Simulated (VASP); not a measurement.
A run of VASP 6.6.1 is set up as follows.

INCAR

```
SYSTEM = KYSe2
PREC = Accurate
ENCUT = 520
EDIFF = 1E-6
ISMEAR = -1
SIGMA = 0.02
LREAL = Auto
LASPH = .True.
NELM = 60
ALGO = Normal
ISIF = 2
LWAVE = .False.
LCHARG = .False.
GGA = PE
NBANDS = 78
```

The input KPOINTS:

```
regular mesh
0
Gamma
  2 2 2
  0 0 0
```

Contents of POSCAR:

```
KYSe2
1.0
    8.6752360000      0.0000000000      0.0000000000
    0.0000000000      8.6752360000      0.0000000000
    0.0000000000      0.0000000000      5.8925540000
K Se Y
4 8 4
Direct
    0.0020573504     -0.0013675709     -0.0058382155
   -0.0058302737      0.5025357235      0.0037486292
    0.4981688106     -0.0048487442      0.0021053689
    0.4994392083      0.5031430845      0.0003850622
   -0.0036048587     -0.0028899502      0.4982900454
    0.2516377652      0.2523534806      0.0083926257
    0.0011516690      0.5032476350      0.4988828274
    0.2514952907      0.7505289770      0.0004067846
    0.5044663915     -0.0002462181      0.4994825673
    0.7513152380      0.2500534856      0.0005296515
    0.5016718854      0.4988959378      0.5050221008
    0.7485591170      0.7510821608     -0.0018535257
    0.2482824675      0.2522453568      0.4983346780
    0.2466379013      0.7485962342      0.4949621166
    0.7499550445      0.2496476177      0.4988205454
    0.7524474262      0.7498985618      0.5004437804
```

Potentials or basis: VASP PAW PBE potentials, release 64 (K_sv, Se, Y_sv).

Launch:

```console
$ cat potpaw_PBE.64/K_sv/POTCAR potpaw_PBE.64/Se/POTCAR potpaw_PBE.64/Y_sv/POTCAR > POTCAR
$ mpirun -np 1 vasp_std > vasp.out
```

Problem. Estimate the band gap on the k mesh.

Solution. 0.12 eV.

Problem. Predict the largest force.

Solution. 0.269 eV/Å.

Problem. Estimate the pressure.

Solution. 0.4 GPa.

Stress tensor (GPa, compression positive):
```
0.17 0.01 0.01
0.01 0.18 0.00
0.01 0.00 0.95
```

Caveat: the k points lie up to 0.53 Å⁻¹ apart; the atoms stand as in a frame of molecular dynamics; semilocal functionals underestimate gaps, and a narrow one can read as zero. A k mesh can miss the band edges.

Timing: the PBE single point behind this (16 atoms in its input) took 4.9 min of wall time on one MPI rank of AMD EPYC 9R45 (Zen 5). The host was shared with other jobs, which can slow a run.
